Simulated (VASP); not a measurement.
# ZnO (P6_3mc) in VASP: notebook

Runs on ZnO. Level: LDA. Tasks: vibrations by perturbation theory, elastic constants.

Program: VASP 6.6.1. These are calculated values, not measurements. Logs are shortened: lines on timing, memory, paths and dates and some standing lists are left out, and cuts for length are marked.

## 1. The cell of the first run

The structure is hexagonal, space group P6_3mc (No. 186). The conventional cell has a = 3.187 Å, b = 3.187 Å, c = 5.153 Å, α = 90.00°, β = 90.00°, γ = 120.00°. Zn (site symmetry 3m) has 4 O at 1.94 to 1.95 Å within 2.6 Å. O (site symmetry 3m) has 4 Zn at 1.94 to 1.95 Å within 2.6 Å.

## 2. Vibrations by perturbation theory, LDA

The input, INCAR:

```
  ALGO = Normal
  EDIFF = 1E-8
  ENCUT = 800
  GGA = CA
  GGA_COMPAT = False
  IBRION = 8
  ISIF = 2
  ISMEAR = 0
  KPAR = 8
  LASPH = True
  LCHARG = False
  LEPSILON = True
  LREAL = False
  LWAVE = False
  NELM = 120
  NSW = 1
  PREC = Accurate
  SIGMA = 0.01
```

The input, KPOINTS:

```
k-points
0
Gamma
  12 12 6
```

The input, POSCAR:

```
ZnO
1.0
    3.1868477254      0.0000000000      0.0000000000
   -1.5934238627      2.7598910882      0.0000000000
    0.0000000000      0.0000000000      5.1528337936
Zn O
2 2
Direct
    0.3333333333      0.6666666667      0.5003194643
    0.6666666667      0.3333333333      0.0003194643
    0.6666666667      0.3333333333      0.3786905357
    0.3333333333      0.6666666667      0.8786905357
```

Potentials or basis: VASP PAW LDA potentials, release 64 (Zn, O).

Launch:

```console
$ cat potpaw_LDA.64/Zn/POTCAR potpaw_LDA.64/O/POTCAR > POTCAR
$ mpirun -np 8 vasp_std > vasp.out
```

OUTCAR:

```text
EDIFF = 1E-8
   ENCUT = 800
   GGA = CA
   IBRION = 8
   ISIF = 2
   ISMEAR = 0
   LASPH = True
   LEPSILON = True
   LREAL = False
   NELM = 120
   NSW = 1
   PREC = Accurate

 ion  position               nearest neighbor table
   1  0.333  0.667  0.500-   3 1.94   3 1.94   3 1.94   4 1.95
   2  0.667  0.333  0.000-   4 1.94   4 1.94   4 1.94   3 1.95
   3  0.667  0.333  0.379-   1 1.94   1 1.94   1 1.94   2 1.95
   4  0.333  0.667  0.879-   2 1.94   2 1.94   2 1.94   1 1.95

  LATTYP: Found a hexagonal cell.
 ALAT       =     3.1868477254
 C/A-ratio  =     1.6169061837

  Lattice vectors:

 A1 = (   3.1868477254,   0.0000000000,   0.0000000000)
 A2 = (  -1.5934238627,   2.7598910882,   0.0000000000)
 A3 = (   0.0000000000,   0.0000000000,   5.1528337936)

Analysis of symmetry for initial positions (statically):
=====================================================================
 Subroutine PRICEL returns:
 Original cell was already a primitive cell.

 Routine SETGRP: Setting up the symmetry group for a
 hexagonal supercell.

 Subroutine GETGRP returns: Found 12 space group operations
 (whereof  6 operations were pure point group operations)
 out of a pool of 24 trial point group operations.

The static configuration has the point symmetry C_3v.
 The point group associated with its full space group is C_6v.

Analysis of symmetry for dynamics (positions and initial velocities):
=====================================================================
 Subroutine PRICEL returns:
 Original cell was already a primitive cell.

 Routine SETGRP: Setting up the symmetry group for a
 hexagonal supercell.

 Subroutine GETGRP returns: Found 12 space group operations
 (whereof  6 operations were pure point group operations)
 out of a pool of 24 trial point group operations.

The dynamic configuration has the point symmetry C_3v.
 The point group associated with its full space group is C_6v.

 Subroutine INISYM returns: Found 12 space group operations
 (whereof  6 operations are pure point group operations),
 and found     1 'primitive' translations

----------------------------------------------------------------------------------------

                                     Primitive cell

  volume of cell :      45.3210

  direct lattice vectors                    reciprocal lattice vectors
     3.186847725  0.000000000  0.000000000     0.313789703  0.181166569  0.000000000
    -1.593423863  2.759891088  0.000000000     0.000000000  0.362333139  0.000000000
     0.000000000  0.000000000  5.152833794     0.000000000  0.000000000  0.194067971

  length of vectors
     3.186847725  3.186847725  5.152833794     0.362333139  0.362333139  0.194067971

  position of ions in fractional coordinates (direct lattice)
     0.333333333  0.666666667  0.500319464
     0.666666667  0.333333333  0.000319464
     0.666666667  0.333333333  0.378690536
     0.333333333  0.666666667  0.878690536

  ion indices of the primitive-cell ions
   primitive index   ion index
                 1           1
                 2           2
                 3           3
                 4           4

[... 790 lines left out ...]

[... ionic steps 4 to 9 ...]

--------------------------------------- Ionic step       10  -------------------------------------------

------------------------ aborting loop because EDIFF is reached ----------------------------------------

[... ionic steps 11 to 11 ...]

--------------------------------------- Ionic step       12  -------------------------------------------

 Free energy of the ion-electron system (eV)
  ---------------------------------------------------
  ---------------------------------------------------
  free energy    TOTEN  =        -0.37259715 eV

  energy without entropy =       -0.37259715

------------------------ aborting loop because EDIFF is reached ----------------------------------------

 INTERNAL STRAIN TENSOR  FOR ION    3  DIRECTION 3   (eV/Angst):
 -----------------------------------------------------------------------------
     5.35607  0.00000  0.00000
     0.00000  5.35607  0.00000
     0.00000 -0.00000-10.49587

 MACROSCOPIC STATIC DIELECTRIC TENSOR (including local field effects in DFT)
 ------------------------------------------------------
           5.249593    -0.000000    -0.000000
           0.000000     5.249593     0.000000
           0.000000    -0.000000     5.257035
 ------------------------------------------------------

 PIEZOELECTRIC TENSOR (including local field effects)  for field in x, y, z        (e  Angst)
          XX          YY          ZZ          XY          YZ          ZX
  --------------------------------------------------------------------------------
  x     0.00000    -0.00000     0.00000     0.00000     0.00000     1.14661
  y     0.00000    -0.00000     0.00000     0.00000     1.14661     0.00000
  z     1.06439     1.06439    -2.16894     0.00000     0.00000    -0.00000

 PIEZOELECTRIC TENSOR (including local field effects)  for field in x, y, z        (C/m^2)
          XX          YY          ZZ          XY          YZ          ZX
  --------------------------------------------------------------------------------
  x     0.00000    -0.00000     0.00000     0.00000     0.00000     0.40535
  y     0.00000    -0.00000     0.00000     0.00000     0.40535     0.00000
  z     0.37628     0.37628    -0.76676     0.00000     0.00000    -0.00000

 BORN EFFECTIVE CHARGES (including local field effects) (in |e|, cummulative output)
 ---------------------------------------------------------------------------------
 ion    1
    1     2.07608     0.00000     0.00000
    2     0.00000     2.07608     0.00000
    3     0.00000     0.00000     2.13394
 ion    2
    1     2.07608     0.00000     0.00000
    2     0.00000     2.07608     0.00000
    3     0.00000     0.00000     2.13394
 ion    3
    1    -2.07608    -0.00000     0.00000
    2     0.00000    -2.07608     0.00000
    3     0.00000     0.00000    -2.13394
 ion    4
    1    -2.07608     0.00000     0.00000
    2     0.00000    -2.07608     0.00000
    3     0.00000     0.00000    -2.13394

 INTERNAL STRAIN TENSOR FOR ION    4 for displacements in x,y,z  (eV/Angst):
          X           Y           Z          XY          YZ          ZX
  --------------------------------------------------------------------------------
  x    -0.00000     0.00000     0.00000    -9.25332    -0.00000     5.17040
  y    -9.25332     9.25332    -0.00000    -0.00000     5.44550     0.00000
  z     5.35607     5.35607   -10.49587     0.00000    -0.00000     0.00000

 SECOND DERIVATIVES (NOT SYMMETRIZED)
 ------------------------------------
               1X          1Y          1Z          2X          2Y          2Z          3X          3Y          3Z          4X          4Y          4Z
  1X    -8.612802   -0.000000    0.000000    0.344968    0.000000    0.000000    8.319113   -0.000000   -0.000000   -0.051279   -0.000000    0.000000
  1Y     0.000000   -8.612802    0.000000    0.000000    0.344968    0.000000    0.000000    8.319113    0.000000    0.000000   -0.051279    0.000000
  1Z     0.000000    0.000000  -12.747102    0.000000   -0.000000    5.142721    0.000000    0.000000    1.757709    0.000000    0.000000    5.846672
  2X     0.344968    0.000000    0.000000   -8.612802    0.000000   -0.000000   -0.051279   -0.000000    0.000000    8.319113   -0.000000    0.000000
  2Y     0.000000    0.344968   -0.000000   -0.000000   -8.612802    0.000000    0.000000   -0.051279    0.000000    0.000000    8.319113    0.000000
  2Z     0.000000    0.000000    5.142721    0.000000    0.000000  -12.747102    0.000000    0.000000    5.846672    0.000000    0.000000    1.757709
  3X     8.336129    0.000000    0.000000   -0.044243    0.000000    0.000000   -9.288851    0.000000   -0.000000    0.996965    0.000000    0.000000
  3Y     0.000000    8.336129    0.000000   -0.000000   -0.044243    0.000000    0.000000   -9.288851    0.000000   -0.000000    0.996965    0.000000
  3Z     0.000000    0.000000    1.716850    0.000000    0.000000    5.888979    0.000000    0.000000  -12.911438    0.000000   -0.000000    5.305608
  4X    -0.044243    0.000000    0.000000    8.336129    0.000000    0.000000    0.996965    0.000000   -0.000000   -9.288851    0.000000    0.000000
  4Y    -0.000000   -0.044243   -0.000000   -0.000000    8.336129    0.000000    0.000000    0.996965    0.000000   -0.000000   -9.288851    0.000000
  4Z     0.000000   -0.000000    5.888979    0.000000    0.000000    1.716850    0.000000    0.000000    5.305608    0.000000    0.000000  -12.911438

 Eigenvectors and eigenvalues of the dynamical matrix
 ----------------------------------------------------

   1 f  =   16.815972 THz   105.657867 2PiTHz  560.920444 cm-1    69.545240 meV
             X         Y         Z           dx          dy          dz
     -0.000000  1.839927  2.578063     0.000000    0.000000   -0.101160
      1.593424  0.919964  0.001646    -0.000000   -0.000000    0.101160
      1.593424  0.919964  1.951329    -0.000000   -0.000000   -0.699833
     -0.000000  1.839927  4.527746     0.000000    0.000000    0.699833
[... 71 lines left out ...]
  12 f/i=    0.007239 THz     0.045485 2PiTHz    0.241472 cm-1     0.029939 meV
             X         Y         Z           dx          dy          dz
     -0.000000  1.839927  2.578063    -0.125903    0.621358    0.000000
      1.593424  0.919964  0.001646    -0.125903    0.621358    0.000000
      1.593424  0.919964  1.951329    -0.062188    0.306913    0.000000
     -0.000000  1.839927  4.527746    -0.062188    0.306913    0.000000

--------------------------------------------------------------------------------------------------------

 MACROSCOPIC STATIC DIELECTRIC TENSOR IONIC CONTRIBUTION
 ------------------------------------------------------
           4.156807     0.000000     0.000000
           0.000000     4.156807     0.000000
           0.000000     0.000000     4.781424
 ------------------------------------------------------

 ELASTIC MODULI CONTR FROM IONIC RELAXATION (kBar)
 Direction    XX          YY          ZZ          XY          YZ          ZX
 --------------------------------------------------------------------------------
 XX        -864.4275    330.9752    522.1742     -0.0000      0.0000     -0.0000
 YY         330.9752   -864.4275    522.1742      0.0000     -0.0000      0.0000
 ZZ         522.1742    522.1742  -1022.2692     -0.0000      0.0000      0.0000
 XY          -0.0000      0.0000     -0.0000   -597.7014     -0.0000     -0.0000
 YZ          -0.0000      0.0000      0.0000     -0.0000   -235.8038     -0.0000
 ZX          -0.0000      0.0000      0.0000      0.0000     -0.0000   -232.1515
 --------------------------------------------------------------------------------

 PIEZOELECTRIC TENSOR IONIC CONTR  for field in x, y, z        (C/m^2)
          XX          YY          ZZ          XY          YZ          ZX
  --------------------------------------------------------------------------------
  x    -0.00000     0.00000     0.00000     0.00000    -0.00000    -0.92435
  y    -0.00000     0.00000     0.00000    -0.00000    -0.93160    -0.00000
  z    -1.06263    -1.06263     2.08034     0.00000    -0.00000    -0.00000
```

Run time: 5.2 min. Hardware: 8 MPI ranks of Intel Xeon 6975P-C (Granite Rapids), shared host; peak memory 1.6 GiB.

Results:

```
Electronic dielectric tensor (diagonal)                 : 5.25, 5.25, 5.26
Born charges (mean of the diagonal)                     : Zn +2.10; O -2.10 e
Highest phonon frequency at Γ, LO-TO splitting left out : 561 cm⁻¹
```

Phonon frequencies in cm⁻¹ (negative: imaginary):
```csv
q point,frequencies
"(0.000, 0.000, 0.000)",0 0 0 87 87 263 401 419 419 452 452 561
```

Electronic dielectric tensor:
```
5.25 0.00 0.00
0.00 5.25 0.00
0.00 0.00 5.26
```

Born effective charge tensors (e):
atom 1, Zn
```
2.08 0.00 0.00
0.00 2.08 0.00
0.00 0.00 2.13
```
atom 2, Zn
```
2.08 0.00 0.00
0.00 2.08 0.00
0.00 0.00 2.13
```
atom 3, O
```
-2.08  0.00  0.00
 0.00 -2.08  0.00
 0.00  0.00 -2.13
```
atom 4, O
```
-2.08  0.00  0.00
 0.00 -2.08  0.00
 0.00  0.00 -2.13
```

Caveat: the cell stands under pressure or tension, which shifts response properties.

(Part 1 of 2 ends here.)
